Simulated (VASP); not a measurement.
YS2: single point with PBE

The system is YS2.

```
Y S
1.0
     0.00000    3.94921    3.94921
     3.94921    0.00000    3.94921
     3.94921    3.94921    0.00000
Y S
2 4
Direct
  0.00000 0.00000 0.00000
  0.25000 0.25000 0.25000
  0.62500 0.62500 0.62500
  0.12500 0.62500 0.62500
  0.62500 0.12500 0.62500
  0.62500 0.62500 0.12500
```

```
Program                : VASP 6.6.1
Task                   : single point
Functional             : PBE
Potentials or basis    : VASP PAW PBE potentials, release 64 (Y_sv, S)
Cutoff                 : 500 eV
k mesh                 : 4 × 4 × 4
Occupations            : fermi-dirac, width 0.1 eV
Spin                   : no spin polarisation
Dipole correction      : no
Further INCAR settings : ALGO = Normal; EDIFF = 1e-06; NBANDS = 32
```

```json
{
 "Pressure": "-2.0 GPa",
 "Band gap on the k mesh": "zero (bands 23 and 24 overlap by 0.57 eV)"
}
```

Levels at points of the mesh, in eV from the Fermi level:
| k point | band 18 | band 19 | band 20 | band 21 | band 22 | band 23 | band 24 | band 25 | band 26 | band 27 |
| --- | --- | --- | --- | --- | --- | --- | --- | --- | --- | --- |
| (0.00, 0.00, 0.00) | -5.15 | -1.05 | 0.12 | 0.12 | 0.12 | 0.37 | 0.37 | 0.37 | 1.43 | 1.43 |
| (0.50, 0.00, 0.00) | -3.55 | -3.21 | -3.21 | -2.65 | -0.86 | 0.19 | 0.82 | 0.82 | 1.23 | 1.33 |
| (0.50, 0.50, 0.00) | -3.28 | -3.28 | -3.28 | -2.95 | -2.95 | 0.00 | 0.00 | 0.96 | 0.96 | 1.20 |

Wall time 64 s on 1 thread of Intel Xeon 8481C (shared host), peak memory 0.27 GiB.
